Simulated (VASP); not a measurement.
The system is MnHg.

```
Hg Mn
1.0
     3.28800    0.00000    0.00000
     0.00000    3.28800    0.00000
     0.00000    0.00000    3.31300
Hg Mn
1 1
Direct
  0.00000 0.00000 0.00000
  0.50000 0.50000 0.50000
```

Program: VASP 6.6.1. Alike in all runs: task single point; level PBE; potentials or basis VASP PAW PBE potentials, release 64 (Hg, Mn_pv); spin collinear, ferromagnetic start; cell as given; k mesh 9 × 9 × 9; cutoff (eV) 520; smearing fermi-dirac 0.1 eV.

Task: Order these runs on this cell by their pressure, lowest first.
A. fixed moment (μB) 5.33
B. fixed moment (μB) 2.28
C. fixed moment (μB) 0.76
D. 

Result: C (-11.7 GPa), B (-7.3 GPa), D (1.9 GPa), A (16.5 GPa).

Caveats: the total moment is fixed, so each spin has its own Fermi level and the state may be an excited one (at least some runs); the cell stands under tension (at least some runs); the cell stands under pressure (at least some runs).

Run times: 4 timed runs behind this (PBE single point; inputs of 2 atoms) took 2.3 to 4 min of wall time each, on one MPI rank of AMD EPYC 9755. Launch command: `mpirun -np 1 vasp_std > vasp.out`. The hosts were shared with other jobs.
